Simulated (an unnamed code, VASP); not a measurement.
# Two plane-wave programs on In

Contents of POSCAR:

```
In
1.0
    5.2399233785      0.0000000000      0.0000000000
   -2.6199616893      4.5379067597      0.0000000000
    0.0000000000      0.0000000000      3.2413306690
In
3
Direct
    1.0000000000      1.0000000000      0.0000000000
    0.3333333333      0.6666666667      0.5000000000
    0.6666666667      0.3333333333      0.5000000000
```

File INCAR.step1:

```
PREC = Accurate
ENCUT = 520
ISMEAR = -1
SIGMA = 0.1
LREAL = F
LASPH = T
NELM = 80
NBANDS = 26
GGA = PE
ALGO = Normal
EDIFF = 1E-4
LWAVE = T
LCHARG = F
```

Contents of INCAR.step2:

```
PREC = Accurate
ENCUT = 520
EDIFF = 1E-7
ISMEAR = -1
SIGMA = 0.1
LREAL = F
LASPH = T
NELM = 80
ALGO = Normal
ISIF = 2
LWAVE = F
LCHARG = F
METAGGA = R2SCAN
LMIXTAU = T
NBANDS = 26
ISTART = 1
```

Contents of KPOINTS:

```
Automatic mesh
0
Gamma
  8 8 11
```

Input for the unnamed code:

```yaml
crystal:
  lattice:
    - [5.2399233785, 0.0, 0.0]
    - [-2.6199616893, 4.5379067597, 0.0]
    - [0.0, 0.0, 3.241330669]
  atoms:
    - { symbol: In, position: [1.0, 1.0, 0.0] }
    - { symbol: In, position: [0.3333333333, 0.6666666667, 0.5] }
    - { symbol: In, position: [0.6666666667, 0.3333333333, 0.5] }
hamiltonian:
  xc: r2scan
  pseudopotentials:
    kind: paw
    paw:
      In: "pseudopotentials/In.paw"
basis:
  ecutwfc: 500
  fft_grid_basis: typed
kpoints:
  mp_grid: { grid: [8, 8, 11], shift: [0, 0, 0] }
magnetization:
  spin_polarized: false
scf:
  occupations: { method: fermi_dirac, width: 0.1 }
  lower_state_search: "off"
output:
  stress: true
```

Alike in both runs: task single point; functional r2SCAN; k mesh 8 × 8 × 11; occupations fermi-dirac, width 0.1 eV; no spin polarisation.

|  | VASP | unnamed code |
| --- | --- | --- |
| version | VASP 6.6.1 | unnamed code |
| potentials or method | VASP PAW PBE potentials, release 64 (In_d) | plane waves (500 eV) with PAW, scalar-relativistic |
| plane-wave cutoff (eV) | 520 | 500 |
| valence electrons in the cell | 39 | 39 |

The unnamed code gave:

```
pressure (GPa)                                                : 1.8
traceless stress, the component that is largest in VASP (GPa) : -0.07
```

Problem. Estimate VASP's values.

Solution. Pressure (GPa): 1.9; traceless stress, the component that is largest in VASP (GPa): -0.08.

VASP's potentials were made for PBE, not for r2SCAN.

Cost of the runs:

|  | unnamed code | VASP |
| --- | --- | --- |
| wall time | 23 s | not given |
| run on | 1 thread | 1 core |
| processor | Intel Xeon Platinum 8259CL (Skylake/Cascade Lake) | Intel Xeon Platinum 8488C (Sapphire Rapids) |
| launch command | `dft run input.yaml --threads 1 --pin off --max-ram 3584MiB --backend cpu --events-out ev --progress --plain --runs-dir out` | `mpirun -np 1 vasp_std > vasp.out` |

Each time is that of a single run on a host shared with other jobs, which can slow it. A time includes anything else that the run computed. The unnamed code was a development build. These times show the scale of the cost.
